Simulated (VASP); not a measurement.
Write the native input for VASP 6.6.1 that does the following.

- Task: relaxation of shape and atoms at fixed volume
- Functional: LDA
- Potentials or basis: VASP PAW LDA potentials, release 64 (Fe)
- Cutoff: 600 eV
- k mesh: 22 × 22 × 12
- Occupations: gaussian, width 0.05 eV
- Spin: no spin polarisation
- Dipole correction: no
- Further INCAR settings: ALGO = Normal; EDIFF = 1e-06; IBRION = 2; EDIFFG = -0.01; NSW = 60; ISIF = 4

The structure of Fe lies in POSCAR:

```
Fe
1.0
    2.3902675268      0.0000000000      0.0000000000
   -1.1951337634      2.0700324000      0.0000000000
    0.0000000000      0.0000000000      3.7799266821
Fe
2
Direct
    0.3333333333      0.6666666667      0.2500000000
    0.6666666667      0.3333333333      0.7500000000
```

This isn't the form of Fe at room conditions, which is bcc.

One way to write it, as run:

INCAR

```
SYSTEM = Fe
ALGO = Normal
EDIFF = 1E-6
EDIFFG = -0.01
ENCUT = 600
GGA = CA
IBRION = 2
ISIF = 4
ISMEAR = 0
LASPH = .True.
LCHARG = .False.
LREAL = .False.
LWAVE = .False.
NELM = 60
NSW = 60
PREC = Accurate
SIGMA = 0.05
```

KPOINTS

```
k-points
0
Gamma
  22 22 12
  0 0 0
```

Potentials or basis: VASP PAW LDA potentials, release 64 (Fe).

The run is started by

```console
$ cat potpaw_LDA.64/Fe/POTCAR > POTCAR
$ mpirun -np 1 vasp_std > vasp.out
```

It gave:

```json
{
 "Pressure after relaxing": "7.0 GPa",
 "Band gap on the k mesh": "zero (bands 8 and 9 overlap by 2.15 eV)"
}
```

Caveat: the relaxation stopped at its first step, so nothing moved; the run has no spin polarisation.

Wall time 120 s on 1 thread of Intel Xeon 8259CL (shared host), peak memory 0.21 GiB.
